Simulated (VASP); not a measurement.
# TaRu: single point with LDA

TaRu:

```
Ta Ru
1.0
     3.11877    0.00000    0.00000
     0.00000    3.11877    0.00000
     0.00000    0.00000    3.11877
Ta Ru
1 1
Direct
  0.50000 0.50000 0.50000
  0.00000 0.00000 0.00000
```

| Property | Result |
| --- | --- |
| Program | VASP 6.6.1 |
| Task | single point |
| Functional | LDA |
| Potentials or basis | VASP PAW LDA potentials, release 64 (Ta_sv_GW, Ru_sv) |
| Cutoff | 560 eV |
| k mesh | 10 × 10 × 10 |
| Occupations | fermi-dirac, width 0.05 eV |
| Spin | non-collinear spin, zero start, spin-orbit coupling |
| Starting moments | [[0.0, 0.0, 0.0], [0.0, 0.0, 0.0]] μB |

- Pressure: 0.4 GPa
- Net moment: 0.00 μB per cell
- Valence electrons inside the program's atomic spheres: Ta 12.01; Ru 13.75

Moments on the atoms (μB; x, y, z):
```
Ta  0.00 0.00 0.00
Ru  0.00 0.00 0.00
```

Wall time 120 s on 1 thread of Intel(R) Xeon(R) Platinum 8488C (Sapphire Rapids), on a shared host, peak memory 0.26 GiB.
